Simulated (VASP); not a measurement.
# AlSi12N16 (a cell with a defect) in VASP: a series of runs

Runs on AlSi12N16 (a cell with a defect). Level: LDA. Tasks: single point.

All numbers are computed with VASP 6.6.1; they aren't measurements. Logs are shortened: lines on timing, memory, paths and dates and some standing lists are left out, and cuts for length are marked.

## 1. The cell of the first run

The cell holds a defect, 29 atoms: a = 7.663 Å, b = 7.663 Å, c = 5.852 Å, α = 90.00°, β = 90.00°, γ = 120.00°.

## 2. Single point, LDA

The input, INCAR:

```
SYSTEM = AlSi12N16
  ALGO = Normal
  EDIFF = 1E-6
  ENCUT = 520
  GGA_COMPAT = .False.
  ISIF = 2
  ISMEAR = -1
  LASPH = .True.
  LCHARG = .False.
  LREAL = .False.
  LWAVE = .False.
  NBANDS = 86
  NELECT = 130.0
  NELM = 120
  PREC = Accurate
  SIGMA = 0.01
```

The input, KPOINTS:

```
Automatic mesh
0
Gamma
  1 1 1
  0.25 0.25 0.25
```

The input, POSCAR:

```
AlSi12N16
1.0
    7.6633883300      0.0000000000      0.0000000000
   -3.8316941700      6.6366889800      0.0000000000
    0.0000000000      0.0000000000      5.8522780000
Si N Al
12 16 1
Direct
    0.2340199300      0.8271043700      0.3751755000
    0.4112022700      0.2378652200      0.1274127400
    0.8255367600      0.5883703600      0.1278424400
    0.1739102300      0.4081154400      0.3744210700
    0.5923926900      0.7659134400      0.3742390600
    0.7621392900      0.1730933600      0.1267665900
    0.2376014100      0.8267721100      0.8724731100
    0.4071669300      0.2338023500      0.6251004100
    0.8256959100      0.5918757800      0.6249800600
    0.1739420400      0.4108002200      0.8716112600
    0.5879737600      0.7615455300      0.8716574300
    0.7659645200      0.1726946200      0.6242576900
    0.3335910600      0.6676800800      0.3717540500
    0.6663508200      0.3327109400      0.1299253000
    0.9706693700      0.6718737500      0.3752352800
    0.3072576300      0.9734572800      0.1240122700
    0.6631590700      0.6912082100      0.1239975800
    0.3277707200      0.2995863200      0.3754471800
    0.0280414200      0.3362601000      0.1229714500
    0.7020104900      0.0281476400      0.3738651600
    0.3329220300      0.6667562400      0.8694077800
    0.6661629500      0.3320722000      0.6277440100
    0.9715108300      0.6650610000      0.8766191400
    0.2981532800      0.9716434700      0.6254276300
    0.6714567000      0.6998293300      0.6237824600
    0.3364908600      0.3085299800      0.8751497300
    0.0290116800      0.3283344100      0.6241389800
    0.6933339100      0.0261047000      0.8754372900
   -0.0009649600     -0.0009428800      0.0052874400
```

Potentials or basis: VASP PAW LDA potentials, release 64 (Si, N, Al).

Launch:

```sh
$ cat potpaw_LDA.64/Si/POTCAR potpaw_LDA.64/N/POTCAR potpaw_LDA.64/Al/POTCAR > POTCAR
$ mpirun -np 1 vasp_std > vasp.out
```

OUTCAR:

```text
SYSTEM = AlSi12N16
   EDIFF = 1E-6
   ENCUT = 520
   ISIF = 2
   ISMEAR = -1
   LASPH = .True.
   LREAL = .False.
   NELECT = 130.0
   NELM = 120
   PREC = Accurate

 ion  position               nearest neighbor table
   1  0.234  0.827  0.375-  13 1.73  24 1.75  15 1.76  16 1.76   7 2.91   7 2.94   4 3.01   5 3.01
                             8 3.08   3 3.08   9 3.09   2 3.10
   2  0.411  0.238  0.127-  14 1.71  18 1.74  26 1.76  16 1.77  29 2.84   8 2.91   8 2.94   3 2.96
                             6 2.97   4 3.08   1 3.10  10 3.12   7 3.12
   3  0.826  0.588  0.128-  14 1.71  15 1.74  23 1.76  17 1.78  29 2.83   9 2.91   9 2.94   2 2.96
                             6 2.97   1 3.08   5 3.09  11 3.12   7 3.13
   4  0.174  0.408  0.374-  13 1.74  18 1.75  27 1.75  19 1.76  10 2.91  10 2.94   5 3.00   1 3.01
                             2 3.08   8 3.09  12 3.09   6 3.10
   5  0.592  0.766  0.374-  13 1.73  20 1.75  25 1.75  17 1.75  11 2.91  11 2.94   4 3.00   1 3.01
                             6 3.08  12 3.08   9 3.08   3 3.09
   6  0.762  0.173  0.127-  14 1.71  20 1.74  28 1.77  19 1.78  29 2.83  12 2.91  12 2.94   2 2.97
                             3 2.97   5 3.08   4 3.10  11 3.12  10 3.12
   7  0.238  0.827  0.872-  21 1.71  24 1.74  16 1.77  23 1.78  29 2.85   1 2.91   1 2.94  11 2.97
                            10 2.97   8 3.08   9 3.10   2 3.12   3 3.13
   8  0.407  0.234  0.625-  22 1.74  24 1.75  18 1.75  26 1.75   2 2.91   2 2.94   9 3.00  12 3.01
                             7 3.08   1 3.08   4 3.09  10 3.09
   9  0.826  0.592  0.625-  22 1.74  25 1.75  15 1.75  23 1.76   3 2.91   3 2.94   8 3.00  12 3.01
                            11 3.08   5 3.08   1 3.09   7 3.10
  10  0.174  0.411  0.872-  21 1.72  27 1.74  19 1.76  26 1.77  29 2.85   4 2.91   4 2.94  11 2.96
                             7 2.97  12 3.08   8 3.09   2 3.12   6 3.12
  11  0.588  0.762  0.872-  21 1.71  25 1.74  17 1.76  28 1.77  29 2.85   5 2.91   5 2.94  10 2.96
                             7 2.97   9 3.08  12 3.10   3 3.12   6 3.12
  12  0.766  0.173  0.624-  22 1.74  20 1.75  27 1.76  28 1.76   6 2.91   6 2.94   9 3.01   8 3.01
                             5 3.08  10 3.08   4 3.09  11 3.10
  13  0.334  0.668  0.372-   5 1.73   1 1.73   4 1.74
  14  0.666  0.333  0.130-   2 1.71   6 1.71   3 1.71
  15  0.971  0.672  0.375-   3 1.74   9 1.75   1 1.76
  16  0.307  0.973  0.124-   1 1.76   7 1.77   2 1.77  29 2.56
  17  0.663  0.691  0.124-   5 1.75  11 1.76   3 1.78  29 2.57
  18  0.328  0.300  0.375-   2 1.74   4 1.75   8 1.75
  19  0.028  0.336  0.123-  10 1.76   4 1.76   6 1.78
  20  0.702  0.028  0.374-   6 1.74   5 1.75  12 1.75
  21  0.333  0.667  0.869-  11 1.71   7 1.71  10 1.72
  22  0.666  0.332  0.628-  12 1.74   8 1.74   9 1.74
  23  0.972  0.665  0.877-   3 1.76   9 1.76   7 1.78
  24  0.298  0.972  0.625-   7 1.74   8 1.75   1 1.75
  25  0.671  0.700  0.624-  11 1.74   9 1.75   5 1.75
  26  0.336  0.309  0.875-   8 1.75   2 1.76  10 1.77
  27  0.029  0.328  0.624-  10 1.74   4 1.75  12 1.76
  28  0.693  0.026  0.875-  12 1.76   6 1.77  11 1.77  29 2.57
  29  0.999  0.999  0.005-  16 2.56  28 2.57  17 2.57   6 2.83   3 2.83   2 2.84   7 2.85  11 2.85
                            10 2.85

  LATTYP: Found a hexagonal cell.
 ALAT       =     7.6633883300
 C/A-ratio  =     0.7636671597

  Lattice vectors:

 A1 = (   7.6633883300,   0.0000000000,   0.0000000000)
 A2 = (  -3.8316941700,   6.6366889800,   0.0000000000)
 A3 = (   0.0000000000,   0.0000000000,   5.8522780000)

Analysis of symmetry for initial positions (statically):
=====================================================================
 Subroutine PRICEL returns:
 Original cell was already a primitive cell.

 Routine SETGRP: Setting up the symmetry group for a
 hexagonal supercell.

 Subroutine GETGRP returns: Found  1 space group operations
 (whereof  1 operations were pure point group operations)
 out of a pool of 24 trial point group operations.

The static configuration has the point symmetry C_1 .

Analysis of symmetry for dynamics (positions and initial velocities):
=====================================================================
 Subroutine PRICEL returns:
 Original cell was already a primitive cell.

 Routine SETGRP: Setting up the symmetry group for a
 hexagonal supercell.

 Subroutine GETGRP returns: Found  1 space group operations
 (whereof  1 operations were pure point group operations)
 out of a pool of 24 trial point group operations.

The dynamic configuration has the point symmetry C_1 .

 Subroutine INISYM returns: Found  1 space group operations
 (whereof  1 operations are pure point group operations),
 and found     1 'primitive' translations

----------------------------------------------------------------------------------------

                                     Primitive cell

  volume of cell :     297.6441

  direct lattice vectors                    reciprocal lattice vectors
     7.663388330  0.000000000  0.000000000     0.130490582  0.075338772  0.000000000
    -3.831694170  6.636688980  0.000000000     0.000000000  0.150677545  0.000000000
     0.000000000  0.000000000  5.852278000     0.000000000  0.000000000  0.170873632

  length of vectors
     7.663388330  7.663388339  5.852278000     0.150677545  0.150677545  0.170873632

  position of ions in fractional coordinates (direct lattice)
     0.234019930  0.827104370  0.375175500
     0.411202270  0.237865220  0.127412740
     0.825536760  0.588370360  0.127842440
     0.173910230  0.408115440  0.374421070
     0.592392690  0.765913440  0.374239060
     0.762139290  0.173093360  0.126766590
[... 21 lines left out ...]
     0.693333910  0.026104700  0.875437290
     0.999035040  0.999057120  0.005287440

  ion indices of the primitive-cell ions
   primitive index   ion index
                 1           1
                 2           2
                 3           3
                 4           4
                 5           5
                 6           6
[... 21 lines left out ...]
                28          28
                29          29

----------------------------------------------------------------------------------------

 KPOINTS: Automatic mesh

Automatic generation of k-mesh.
 Grid dimensions read from file:
 generate k-points for:    1    1    1

 Generating k-lattice:

  Cartesian coordinates                     Fractional coordinates (reciprocal lattice)
     0.130490582  0.075338772  0.000000000     1.000000000  0.000000000  0.000000000
     0.000000000  0.150677545  0.000000000     0.000000000  1.000000000  0.000000000
     0.000000000  0.000000000  0.170873632     0.000000000  0.000000000  1.000000000

  Length of vectors
     0.150677545  0.150677545  0.170873632

  Shift w.r.t. Gamma in fractional coordinates (k-lattice)
     0.250000000  0.250000000  0.250000000

 Subroutine IBZKPT returns following result:
 ===========================================

 Found      6 irreducible k-points:

 Following reciprocal coordinates:
            Coordinates               Weight
  0.250000  0.250000  0.250000      2.000000
 -0.250000  0.500000  0.250000      2.000000
  0.500000  0.250000  0.250000      2.000000
 -0.250000 -0.250000  0.250000      2.000000
  0.250000  0.500000  0.250000      2.000000
  0.500000 -0.250000  0.250000      2.000000
   k-points           NKPTS =      6   k-points in BZ     NKDIM =      6   number of bands    NBANDS=     86
   number of dos      NEDOS =    301   number of ions     NIONS =     29
   total plane-waves  NPLWV = 172800
   dimension x,y,z NGX =    60 NGY =   60 NGZ =   48
   dimension x,y,z NGXF=   120 NGYF=  120 NGZF=   96
   ions per type =              12  16   1
   NGX,Y,Z   is equivalent  to a cutoff of  13.02, 13.02, 13.64 a.u.
   NGXF,Y,Z  is equivalent  to a cutoff of  26.03, 26.03, 27.27 a.u.
 SYSTEM =  AlSi12N16
   PREC   = accura    normal or accurate (medium, high low for compatibility)
   ISTART =      0    job   : 0-new  1-cont  2-samecut
   ICHARG =      2    charge: 1-file 2-atom 10-const
   ISPIN  =      1    spin polarized calculation?
   LNONCOLLINEAR =      F non collinear calculations
   LSORBIT =      F    spin-orbit coupling
   LASPH  =      T    aspherical Exc in radial PAW
   ENCUT  =  520.0 eV  38.22 Ry    6.18 a.u.  14.25 14.25 10.88*2*pi/ulx,y,z
   NELM   =    120;   NELMIN=  2; NELMDL= -5     # of ELM steps
   EDIFF  = 0.1E-05   stopping-criterion for ELM
   LREAL  =      F    real-space projection
   EDIFFG = 0.1E-04   stopping-criterion for IOM
   NSW    =      0    number of steps for IOM
   IBRION =     -1    ionic relax: 0-MD 1-quasi-New 2-CG
   NFREE  =      0    steps in history (QN), initial steepest desc. (CG)
   ISIF   =      2    stress and relaxation
   ISYM   =      2    0-nonsym 1-usesym 2-fastsym
   POTIM  = 0.5000    time-step for ionic-motion
   TEBEG  =    0.0;   TEEND  =   0.0 temperature during run
   PSTRESS=    0.0 pullay stress
   NELECT =     130.0000    total number of electrons
   NUPDOWN=      -1.0000    fix difference up-down
   EMIN   =  10.00;   EMAX   =-10.00  energy-range for DOS
   EFERMI =   0.00;   METHOD = LEGACY
   ISMEAR =    -1;   SIGMA  =   0.01  broadening in eV -4-tet -1-fermi 0-gaus
   EFERMI_NEDOS =   21; number of points for ismear=-14 and -15
   IALGO  =     38    algorithm
   IMIX   =      4    mixing-type and parameters
     AMIX     =   0.40;   BMIX     =  1.00
     AMIX_MAG =   1.60;   BMIX_MAG =  1.00
  volume/ion in A,a.u.               =      10.26        69.26
  Fermi-wavevector in a.u.,A,eV,Ry     =   1.242101  2.347230 20.991267  1.542815
  Thomas-Fermi vector in A             =   2.376470
   LORBIT       =      0    0 simple, 1 ext, 2 COOP (PROOUT), +10 PAW based schemes
   GGA     = CA    functional components
   LHFCALC =     F    Hartree Fock is set to
   AEXX    =    0.0000 exact exchange contribution
   IVDW    =     0    specifies the selected vdW correction
   LEPSILON=     F    determine dielectric tensor
   LRPA    =     F    only Hartree local field effects (RPA)
 non-spin polarized calculation
  energy-cutoff  :      520.00
  volume of cell :      297.64
 maximum number of plane-waves:      8005
 NGX is ok and might be reduce to    60
   NGX = 29   NGY = 29   NGZ = 21

 number of electron     129.9999999 magnetization

 Free energy of the ion-electron system (eV)
  ---------------------------------------------------
  ext. energy  EPLUGINS =         0.00000000
  ---------------------------------------------------
  free energy    TOTEN  =      -262.65682141 eV

  energy without entropy =     -262.65682141  energy(sigma->0) =     -262.65682141

 E-fermi :   8.9852     XC(G=0): -11.3404

 val. band max:        8.7285999096   @ k =  -0.2500   0.5000   0.2500
 cond. band min:      10.6603184571   @ k =  -0.2500  -0.2500   0.2500
 fundamental gap:      1.9317185474
 Fermi energy:         8.9851745937

 k-point     1 :       0.2500    0.2500    0.2500
  band No.  band energies     occupation
      1     -10.3866      2.00000
      2      -9.9155      2.00000
      3      -9.8153      2.00000
      4      -9.1095      2.00000
      5      -8.7902      2.00000
      6      -8.7228      2.00000
[... 69 lines left out ...]
     76      12.8530      0.00000
     77      13.0081      0.00000
[... 398 lines left out ...]
     76      12.9461      0.00000
     77      13.1741      0.00000
 [bands above 77 left out]

------------------------ aborting loop because EDIFF is reached ----------------------------------------

  FORCE on cell =-STRESS in cart. coord.  units (eV):
  Direction    XX          YY          ZZ          XY          YZ          ZX
  --------------------------------------------------------------------------------------
  -------------------------------------------------------------------------------------
  Total      -15.2010068    -15.0064699    -28.0751073     -0.1961097     -0.0375367     -0.2252472
  in kB      -81.8249385    -80.7777732   -151.1244591     -1.0556317     -0.2020549     -1.2124747
  external PRESSURE =    -104.5757236 kB  Pullay stress =       0.0000000 kB

 VOLUME and BASIS-vectors are now :
 -----------------------------------------------------------------------------
  energy-cutoff  :      520.00
  volume of cell :      297.64
      direct lattice vectors                 reciprocal lattice vectors
     7.663388330  0.000000000  0.000000000     0.130490582  0.075338772  0.000000000
    -3.831694170  6.636688980  0.000000000     0.000000000  0.150677545  0.000000000
     0.000000000  0.000000000  5.852278000     0.000000000  0.000000000  0.170873632

 POSITION                                       TOTAL-FORCE (eV/Angst)
 -----------------------------------------------------------------------------------
     -1.37583      5.48923      2.19563        -0.097567     -0.098689      0.009431
      2.23978      1.57864      0.74565         0.029959      0.109204      0.018430
      4.07195      3.90483      0.74817         0.025016     -0.108849     -0.007791
     -0.23103      2.70854      2.19122        -0.039843      0.035199     -0.000765
      1.60499      5.08313      2.19015        -0.042504     -0.035946      0.079877
      5.17733      1.14877      0.74187         0.023591      0.153194     -0.032439
[... 21 lines left out ...]
      5.21326      0.17325      5.12330         0.025598      0.215747     -0.000475
      3.82791      6.63043      0.03094         0.002534     -0.003036      0.008343
 -----------------------------------------------------------------------------------
    total drift:                               -0.000016      0.000012      0.000020

  FREE ENERGIE OF THE ION-ELECTRON SYSTEM (eV)
  ---------------------------------------------------
  free  energy   TOTEN  =      -262.6568214103 eV

  energy  without entropy=     -262.6568214103  energy(sigma->0) =     -262.65682141
```

Wall time 7.3 min (1 thread of Intel Xeon 8259CL, shared host); peak memory 0.38 GiB.

Results:

```
Free energy   : -262.6568 eV
Largest force : 0.217 eV/Å
```

Forces on the atoms (eV/Å):
```
Si  -0.098 -0.099  0.009
Si   0.030  0.109  0.018
Si   0.025 -0.109 -0.008
Si  -0.040  0.035 -0.001
Si  -0.043 -0.036  0.080
Si   0.024  0.153 -0.032
Si  -0.032 -0.156  0.047
Si   0.051  0.028 -0.083
Si   0.037 -0.035  0.010
Si  -0.039  0.131  0.009
Si  -0.022 -0.112 -0.013
Si   0.093  0.091 -0.009
N   -0.022 -0.056  0.117
N    0.017  0.012 -0.097
N    0.092  0.040 -0.058
N   -0.025 -0.208 -0.015
N    0.108  0.087 -0.129
N    0.067  0.009 -0.136
N    0.027 -0.136  0.032
N   -0.087  0.062  0.028
N   -0.010 -0.014  0.093
N    0.023  0.065 -0.119
N   -0.024  0.128 -0.046
N    0.080 -0.059 -0.028
N   -0.068 -0.003  0.129
N   -0.109 -0.098  0.136
N   -0.084 -0.044  0.055
N    0.026  0.216  0.000
Al   0.003 -0.003  0.008
```

Levels at points of the mesh, in eV from the Fermi level:
| k point | band 61 | band 62 | band 63 | band 64 | band 65 | band 66 | band 67 | band 68 | band 69 | band 70 |
| --- | --- | --- | --- | --- | --- | --- | --- | --- | --- | --- |
| (0.25, 0.25, 0.25) | -3.10 | -2.87 | -2.74 | -2.53 | -0.33 | 1.93 | 2.70 | 2.84 | 2.94 | 3.05 |

Caveat: the cell carries a net charge on a neutralising background, which shifts energy and pressure; the cell is charged against a uniform background, so pressure and absolute levels hang on convention.

## 3. Single point, LDA

The input, INCAR:

```
PREC = Accurate
ENCUT = 520
EDIFF = 1E-6
ISMEAR = -1
SIGMA = 0.01
LREAL = F
LASPH = T
NELM = 120
ALGO = Normal
ISIF = 2
LWAVE = F
LCHARG = F
GGA = CA
NELECT = 130.0
NBANDS = 86
GGA_COMPAT = F
```

KPOINTS is that of step 2.

The input, POSCAR:

```
AlSi12N16
1.0
    7.6633883300      0.0000000000      0.0000000000
   -3.8316941700      6.6366889800      0.0000000000
    0.0000000000      0.0000000000      5.8522780000
Si N Al
12 16 1
Direct
    0.2331323300      0.8266024900      0.3739738700
    0.4069190800      0.2332843100      0.1279564000
    0.8255698200      0.5922363400      0.1268915700
    0.1740777700      0.4076713300      0.3735915300
    0.5921192600      0.7662069100      0.3720717700
    0.7660243400      0.1735070700      0.1264356900
    0.2369837000      0.8262551900      0.8770251900
    0.4114276500      0.2375901700      0.6248987300
    0.8253082500      0.5895125400      0.6241612300
    0.1748541200      0.4130566500      0.8770899800
    0.5901594500      0.7638413800      0.8743929900
    0.7620569700      0.1737356700      0.6232805100
    0.3330768800      0.6672782500      0.3699835200
    0.6658363800      0.3326036900      0.1303029300
    0.9704302600      0.6705486700      0.3769216300
    0.2987026500      0.9714707600      0.1246306200
    0.6709420800      0.6997652400      0.1228504400
    0.3282697900      0.2997910400      0.3770355400
    0.0290974000      0.3292933800      0.1237188000
    0.7005054900      0.0284132900      0.3756973200
    0.3345574500      0.6681160300      0.8726011300
    0.6664397500      0.3334123700      0.6276863100
    0.9710769000      0.6629911800      0.8753751400
    0.3053823000      0.9727178800      0.6265039700
    0.6624425300      0.6911540500      0.6225132700
    0.3332759300      0.3054619800      0.8768965400
    0.0288880900      0.3339132200      0.6259036900
    0.6940926600      0.0281741700      0.8738117000
    0.0029760600      0.0040981100     -0.2489266000
```

Potentials or basis: VASP PAW LDA potentials, release 64 (Si, N, Al).

Launch:

```sh
$ cat potpaw_LDA.64/Si/POTCAR potpaw_LDA.64/N/POTCAR potpaw_LDA.64/Al/POTCAR > POTCAR
$ mpirun -np 1 vasp_std > vasp.out
```

It took 7.2 min on 1 thread of Intel Xeon 8259CL, shared host; peak memory 0.38 GiB.

The run converged. Its results:

```
Free energy   : -262.6604 eV
Largest force : 0.193 eV/Å
```

Forces on the atoms (eV/Å):
```
Si  -0.019 -0.112  0.094
Si   0.042  0.068 -0.031
Si   0.061 -0.094 -0.040
Si  -0.059  0.076  0.052
Si  -0.056 -0.066  0.019
Si   0.029  0.117 -0.094
Si  -0.045 -0.158  0.017
Si   0.026  0.125 -0.013
Si   0.019 -0.092  0.001
Si   0.000  0.041 -0.021
Si  -0.066 -0.130  0.035
Si   0.072  0.179 -0.014
N   -0.026 -0.024  0.102
N    0.031  0.027 -0.100
N    0.032  0.092 -0.075
N    0.012 -0.096  0.005
N   -0.023  0.055 -0.033
N    0.028 -0.044  0.028
N   -0.046 -0.085  0.082
N   -0.014  0.089 -0.002
N   -0.046 -0.010  0.083
N    0.041  0.003 -0.084
N    0.053  0.144  0.038
N    0.017 -0.112 -0.129
N    0.073  0.057  0.167
N   -0.045 -0.025 -0.158
N   -0.070 -0.119 -0.054
N   -0.016  0.095  0.124
Al  -0.007 -0.003  0.001
```

Levels at points of the mesh, in eV from the Fermi level:
```csv
k point,band 61,band 62,band 63,band 64,band 65,band 66,band 67,band 68,band 69,band 70
"(0.25, 0.25, 0.25)",-3.21,-3.00,-2.81,-2.61,-0.32,1.63,2.59,2.71,2.78,2.97
```

Caveat: the cell carries a net charge on a neutralising background, which shifts energy and pressure; the cell is charged against a uniform background, so pressure and absolute levels hang on convention.
